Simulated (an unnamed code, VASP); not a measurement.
## TaS2: VASP beside the unnamed code

Contents of INCAR:

```
PREC     = Accurate       # precision mode
ENCUT    = 500            # plane-wave cutoff, eV
EDIFF    = 1E-6           # SCF threshold, eV
ISMEAR   = -1             # smearing method
SIGMA    = 0.03           # smearing width, eV
LREAL    = False          # projectors in reciprocal space
LASPH    = True           # aspherical terms in the spheres
NELM     = 120            # most SCF steps
ALGO     = Normal         # electronic algorithm
ISIF     = 2              # what is computed and relaxed
LWAVE    = False          # write WAVECAR
LCHARG   = True           # write CHGCAR
GGA      = PE             # functional
LELF     = True           # ELF
LVHAR    = True         
NBANDS   = 18             # bands
GGA_COMPAT= False
```

Contents of KPOINTS:

```
regular mesh
0
Gamma
  6 6 4
```

File POSCAR:

```
TaS2
1.0
    3.3500000000      0.0000000000      0.0000000000
   -1.6750000000      2.9011851027      0.0000000000
    0.0000000000      0.0000000000      5.8600000000
Ta S
1 2
Direct
    0.0000000000      0.0000000000      0.0000000000
    0.6666666667      0.3333333333      0.7500000000
    0.3333333333      0.6666666667      0.2500000000
```

The input input.yaml:

```yaml
crystal:
  lattice:
    - [3.35, 0.0, 0.0]
    - [-1.675, 2.9011851027, 0.0]
    - [0.0, 0.0, 5.86]
  atoms:
    - { symbol: Ta, position: [0.0, 0.0, 0.0] }
    - { symbol: S, position: [0.6666666667, 0.3333333333, 0.75] }
    - { symbol: S, position: [0.3333333333, 0.6666666667, 0.25] }
kpoints:
  mp_grid: { grid: [6, 6, 4] }
scf:
  occupations: { method: fermi_dirac, width: 0.03 }
hamiltonian:
  xc: pbe
  pseudopotentials: { kind: all_electron, lapw: { basis_error: 0.003 } }
output:
  forces: true
  stress: true
  eigenvalues: true
```

Alike in both runs: task single point; functional PBE; k mesh 6 × 6 × 4; occupations fermi-dirac, width 0.03 eV; no spin polarisation.

```csv
,VASP,unnamed code
version,VASP 6.6.1,unnamed code
potentials or method,"VASP PAW PBE potentials, release 64 (Ta_pv, S), cutoff 500 eV","all-electron LAPW, scalar-relativistic"
```

The unnamed code gave:

- gap on the k mesh at the Fermi level (eV): none
- pressure (GPa): 9.3
- traceless stress, the component that is largest in VASP (GPa): 2.00
- rms of the force components (eV/Å): 0.530

Problem. What did VASP give for the same quantities?

Solution. gap on the k mesh at the Fermi level (eV): none; pressure (GPa): 9.3; traceless stress, the component that is largest in VASP (GPa): 2.07; rms of the force components (eV/Å): 0.538.

Atom by atom the forces differ by 0.008 eV/Å (rms over components). A gap of «none» marks a metal or a gap that the smearing closes. The unnamed code ran all-electron here, and VASP with PAW potentials.

The k mesh is coarse, so the values compare programs but aren't converged. Spin-orbit coupling is off throughout.

Time and hardware:

|  | VASP | unnamed code |
| --- | --- | --- |
| wall time | not given | 5.9 s |
| run on | 1 core | 2 threads |
| processor | Intel Xeon 8259CL | Arm Neoverse V2 |
| launch command | `mpirun -np 1 vasp_std > vasp.out` | `dft run input.yaml --threads 2 --pin off --max-ram 6144MiB --backend cpu --events-out ev --progress --plain --runs-dir out` |

Each run was timed once on a shared host, so it is rough. A time includes anything else that the run computed. The unnamed code was a development build. These times show the scale of the cost.
